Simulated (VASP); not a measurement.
Write the native input for VASP 6.6.1 that does the following.

| Item | Value |
| --- | --- |
| Task | single point |
| Functional | r2SCAN |
| Potentials or basis | VASP PAW PBE potentials, release 64 (B_h, N_h) |
| Cutoff | 1460 eV |
| k mesh | 12 × 12 × 12 |
| Occupations | gaussian, width 0.05 eV |
| Spin | no spin polarisation |
| Dipole correction | no |
| Further INCAR settings | ALGO = Normal; EDIFF = 1e-06; NBANDS = 11 |

The system is BN.

```
B N
1.0
     0.00000    1.81300    1.86739
     1.81300    0.00000    1.86739
     1.81300    1.81300    0.00000
B N
1 1
Cartesian
  0.0000 0.0000 0.0000
  2.7195 2.7195 2.8011
```

This cell differs from its parent crystal: strain +0.000 along x and y, +0.030 along z.

These files were run (other wordings do the same):

POSCAR

```
BN
1.0
    0.0000000000      1.8130010000      1.8673910300
    1.8130010000      0.0000000000      1.8673910300
    1.8130010000      1.8130010000      0.0000000000
B N
1 1
Direct
    0.0000000000      0.0000000000      0.0000000000
    0.7500000000      0.7500000000      0.7500000000
```

INCAR.step1

```
SYSTEM = BN
PREC = Accurate
ENCUT = 1460
ISMEAR = 0
SIGMA = 0.05
LREAL = .False.
LASPH = .True.
NELM = 120
NBANDS = 11
GGA = PE
ALGO = Normal
EDIFF = 1E-5
LWAVE = .True.
LCHARG = .False.
GGA_COMPAT = .False.
```

INCAR.step2

```
SYSTEM = BN
PREC = Accurate
ENCUT = 1460
EDIFF = 1E-6
ISMEAR = 0
SIGMA = 0.05
LREAL = .False.
LASPH = .True.
NELM = 120
ALGO = Normal
ISIF = 2
LWAVE = .False.
LCHARG = .False.
METAGGA = R2SCAN
LMIXTAU = .True.
NBANDS = 11
ISTART = 1
GGA_COMPAT = .False.
```

KPOINTS

```
Automatic mesh
0
Gamma
  12 12 12
  0 0 0
```

Potentials or basis: VASP PAW PBE potentials, release 64 (B_h, N_h).

Run with:

```bash
$ cat potpaw_PBE.64/B_h/POTCAR potpaw_PBE.64/N_h/POTCAR > POTCAR
$ cp INCAR.step1 INCAR
$ mpirun -np 1 vasp_std > vasp.out
$ cp INCAR.step2 INCAR
$ mpirun -np 1 vasp_std > vasp.out
```

It gave:

```
Pressure               : -16.0 GPa
Band gap on the k mesh : 4.68 eV (least direct gap 9.19 eV)
```

Caveat: the cell differs from its parent crystal (strain +0.000 along x and y, +0.030 along z); the stress differs along the axes, from -29 to -10 GPa; the PAW data sets were made with another functional, which shifts forces and pressure a little.

Wall time 110 s on 1 thread of Intel(R) Xeon(R) Platinum 8488C (Sapphire Rapids), on a shared host, peak memory 0.24 GiB.
